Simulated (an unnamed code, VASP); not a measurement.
# Two plane-wave programs on ZnPtC6N6

Contents of POSCAR:

```
ZnPtC6N6
1.0
    0.0000000000      5.2610000000      5.2610000000
    5.2610000000      0.0000000000      5.2610000000
    5.2610000000      5.2610000000      0.0000000000
Zn Pt C N
1 1 6 6
Direct
    0.5000000000      0.5000000000      0.5000000000
    0.0000000000      0.0000000000      0.0000000000
    0.1902377818      0.1902377818      0.8097622182
    0.8097622182      0.8097622182      0.1902377818
    0.8097622182      0.1902377818      0.1902377818
    0.1902377818      0.8097622182      0.8097622182
    0.1902377818      0.8097622182      0.1902377818
    0.8097622182      0.1902377818      0.8097622182
    0.3000993168      0.3000993168      0.6999006832
    0.6999006832      0.6999006832      0.3000993168
    0.6999006832      0.3000993168      0.3000993168
    0.3000993168      0.6999006832      0.6999006832
    0.3000993168      0.6999006832      0.3000993168
    0.6999006832      0.3000993168      0.6999006832
```

The input INCAR.step1:

```
PREC = Accurate
ENCUT = 520
ISMEAR = -1
SIGMA = 0.05
LREAL = False
LASPH = True
NELM = 60
NBANDS = 51
GGA = PE
ALGO = Normal
EDIFF = 1E-4
LWAVE = True
LCHARG = False
```

INCAR.step2

```
PREC = Accurate
ENCUT = 520
EDIFF = 1E-8
ISMEAR = -1
SIGMA = 0.05
LREAL = False
LASPH = True
NELM = 60
ALGO = Normal
ISIF = 2
LWAVE = False
LCHARG = False
METAGGA = R2SCAN
LMIXTAU = True
LEFG = True
NBANDS = 51
ISTART = 1
```

File KPOINTS:

```
Automatic mesh
0
Gamma
  6 6 6
```

Input for the unnamed code:

```yaml
crystal:
  lattice:
    - [0.0, 5.261, 5.261]
    - [5.261, 0.0, 5.261]
    - [5.261, 5.261, 0.0]
  atoms:
    - { symbol: Zn, position: [0.5, 0.5, 0.5] }
    - { symbol: Pt, position: [0.0, 0.0, 0.0] }
    - { symbol: C, position: [0.1902377818, 0.1902377818, 0.8097622182] }
    - { symbol: C, position: [0.8097622182, 0.8097622182, 0.1902377818] }
    - { symbol: C, position: [0.8097622182, 0.1902377818, 0.1902377818] }
    - { symbol: C, position: [0.1902377818, 0.8097622182, 0.8097622182] }
    - { symbol: C, position: [0.1902377818, 0.8097622182, 0.1902377818] }
    - { symbol: C, position: [0.8097622182, 0.1902377818, 0.8097622182] }
    - { symbol: "N", position: [0.3000993168, 0.3000993168, 0.6999006832] }
    - { symbol: "N", position: [0.6999006832, 0.6999006832, 0.3000993168] }
    - { symbol: "N", position: [0.6999006832, 0.3000993168, 0.3000993168] }
    - { symbol: "N", position: [0.3000993168, 0.6999006832, 0.6999006832] }
    - { symbol: "N", position: [0.3000993168, 0.6999006832, 0.3000993168] }
    - { symbol: "N", position: [0.6999006832, 0.3000993168, 0.6999006832] }
kpoints:
  mp_grid: { grid: [6, 6, 6] }
scf:
  occupations: { method: fermi_dirac, width: 0.05 }
hamiltonian:
  xc: r2scan
  pseudopotentials: { kind: paw }
output:
  forces: true
  stress: true
  populations: true
  efg:
    quadrupole_moments_barn: { Zn: 0.122, "N": 0.02044 }
    contact_densities: true
```

Alike in both runs: task electric field gradients; functional r2SCAN; k mesh 6 × 6 × 6; occupations fermi-dirac, width 0.05 eV; no spin polarisation.

|  | VASP | unnamed code |
| --- | --- | --- |
| version | VASP 6.6.1 | unnamed code |
| potentials or method | VASP PAW PBE potentials, release 64 (Zn, Pt, C, N) | plane-wave PAW, scalar-relativistic |
| plane-wave cutoff (eV) | 520 | 500 |
| valence electrons in the cell | 76 | 84 |

|  | VASP | unnamed code | unnamed code less VASP |
| --- | --- | --- | --- |
| gap on the k mesh at the Fermi level (eV) | 5.32 | 5.40 | +0.081 |
| pressure (GPa) | 0.7 | 0.0 | -0.71 |
| rms of the force components (eV/Å) | 0.090 | 0.431 | +0.3415 |
| size of Vzz on the site where it differs most (V/Å²) | 55.1 | 41.3 | -13.75 |

VASP's potentials were made for PBE, not for r2SCAN. Atom by atom the forces differ by 0.342 eV/Å (rms over components). One of these differences is far larger than is usual between the two programs; its cause wasn't traced. The functional is the same, so the differences come from potentials, cutoffs and numerics. VASP's potentials hold 76 valence electrons a cell and the unnamed code's 84, so a difference there can come from the potentials and not from the codes.

Neither program's run includes spin-orbit coupling. Noted on VASP's run: the standard files for N, O and F lose accuracy on very short bonds.

Cost of the runs:

- unnamed code: 46 s of wall time on 1 thread of an Arm Neoverse V2, started by `dft run input.yaml --threads 1 --pin off --max-ram 3072MiB --backend cpu --events-out ev --progress --plain --runs-dir out`.

Each run was timed once on a shared host, so it is rough. A time includes anything else that the run computed. The unnamed code was a development build. These times show the scale of the cost.
